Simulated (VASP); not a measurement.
Set up this calculation in VASP 6.6.1, as the native input.

```yaml
Task: single point
Functional: PBEsol
Potentials_or_basis: VASP PAW PBE potentials, release 64 (Cm, Si)
Cutoff: 520 eV
k_mesh: 8 × 8 × 8
Occupations: gaussian, width 0.05 eV
Spin: collinear spin
Starting_moments: "[7.51, 7.51, 0.0] μB"
Dipole_correction: no
k_mesh_for_the_DOS: 12 × 12 × 12
Occupations_for_the_DOS: tetrahedron
Further_INCAR_settings: ALGO = Normal; EDIFF = 1e-06; NBANDS = 31
```

Crystal: Cm2Si.

```xyz
3
Lattice="0.0000 3.4084 3.4084 3.4084 0.0000 3.4084 3.4084 3.4084 0.0000" Properties=species:S:1:pos:R:3 pbc="T T T"
Cm    1.7042    1.7042    1.7042
Cm    5.1126    5.1126    5.1126
Si    0.0000    0.0000    0.0000
```

These files were run (other wordings do the same):

POSCAR

```
Cm2Si
1.0
    0.0000000000      3.4083688787      3.4083688787
    3.4083688787      0.0000000000      3.4083688787
    3.4083688787      3.4083688787      0.0000000000
Cm Si
2 1
Direct
    0.2500000000      0.2500000000      0.2500000000
    0.7500000000      0.7500000000      0.7500000000
    0.0000000000      0.0000000000      0.0000000000
```

INCAR.step1

```
SYSTEM = Cm2Si
  ALGO = Normal
  EDIFF = 1E-6
  ENCUT = 520
  GGA = PS
  ISIF = 2
  ISMEAR = 0
  ISPIN = 2
  LASPH = .True.
  LCHARG = .True.
  LMAXMIX = 6
  LREAL = .False.
  LWAVE = .False.
  MAGMOM = 7.51 7.51 0
  NBANDS = 31
  NELM = 150
  PREC = Accurate
  SIGMA = 0.05
```

KPOINTS.step1

```
k-points
0
Gamma
  8 8 8
  0 0 0
```

INCAR.step2

```
SYSTEM = Cm2Si
  ALGO = Normal
  EDIFF = 1E-6
  ENCUT = 520
  GGA = PS
  ICHARG = 11
  ISIF = 2
  ISMEAR = -5
  ISPIN = 2
  LASPH = .True.
  LCHARG = .False.
  LMAXMIX = 6
  LORBIT = 11
  LREAL = .False.
  LWAVE = .False.
  MAGMOM = 7.51 7.51 0
  NBANDS = 31
  NEDOS = 2001
  NELM = 150
  PREC = Accurate
  SIGMA = 0.05
```

KPOINTS.step2

```
k-points
0
Gamma
  12 12 12
  0 0 0
```

Potentials or basis: VASP PAW PBE potentials, release 64 (Cm, Si).

Command:

```sh
$ cat potpaw_PBE.64/Cm/POTCAR potpaw_PBE.64/Si/POTCAR > POTCAR
$ cp INCAR.step1 INCAR
$ cp KPOINTS.step1 KPOINTS
$ mpirun -np 1 vasp_std > vasp.out
$ cp INCAR.step2 INCAR
$ cp KPOINTS.step2 KPOINTS
$ mpirun -np 1 vasp_std > vasp.out
```

It gave:

```json
{
  "Net moment": "14.97 μB per cell",
  "Site moments": "Cm +6.97; Si -0.07 μB",
  "Valence electrons inside the program's atomic spheres": "Cm 16.25; Si 1.71"
}
```

Caveat: the magnetic or orbital state may not be the lowest.

Run time: 3.4 min on 1 thread of Intel(R) Xeon(R) 6975P-C (Granite Rapids), on a shared host, peak memory 0.43 GiB.
